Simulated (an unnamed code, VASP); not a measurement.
## LiAlF in VASP and in the unnamed code

```xyz
12
Lattice="2.8759 0.0000 0.0000 0.0000 2.8759 0.0000 0.0000 0.0000 25.9119" Properties=species:S:1:pos:R:3 pbc="T T T"
Li    0.0000    0.0000    5.5064
Li    1.4379    1.4379    7.4770
Li    0.0000    0.0000    9.5281
Li    1.4379    1.4379   11.5092
F     1.4379    1.4379    5.4373
F     0.0000    0.0000    7.4912
F     1.4379    1.4379    9.5160
F     0.0000    0.0000   11.5643
Al    0.0000    0.0000   14.9518
Al    1.4379    1.4379   16.9836
Al    0.0000    0.0000   18.9680
Al    1.4379    1.4379   20.9953
```

Alike in both runs: task single point; functional PBE; dispersion D3(BJ); k mesh 12 × 12 × 1; occupations methfessel-paxton of order 1, width 0.1 eV; no spin polarisation.

|  | VASP | unnamed code |
| --- | --- | --- |
| version | VASP 6.6.1 | unnamed code |
| potentials or method | VASP PAW PBE potentials, release 64 (Li_sv, F, Al) | scalar-relativistic, plane waves, PAW |
| plane-wave cutoff (eV) | 650 | 420 |
| valence electrons in the cell | 52 | 52 |

|  | VASP | unnamed code | unnamed code less VASP |
| --- | --- | --- | --- |
| gap on the k mesh at the Fermi level (eV) | none | none | - |
| rms of the force components (eV/Å) | 0.022 | 0.022 | +0.0003 |

A gap of «none» marks a metal or a gap that the smearing closes. The unnamed code's warnings: vacuum below fermi, vacuum density over bound, xc potential rough in thin density.

How long it took:

|  | VASP | unnamed code |
| --- | --- | --- |
| wall time | not given | 5.5 s |
| run on | 1 core | 4 threads |
| processor | Intel Xeon 8259CL | Intel Xeon 6975P-C (Granite Rapids) |
| launch command | `mpirun -np 1 vasp_std > vasp.out` | `dft run input.yaml --threads 4 --pin off --max-ram 12288MiB --backend cpu --events-out ev --progress --plain --runs-dir out` |

Each run was timed once on a host shared with other jobs, which can slow it. A run may also have computed things that aren't shown. The unnamed code was a development build. These times show the scale of the cost.
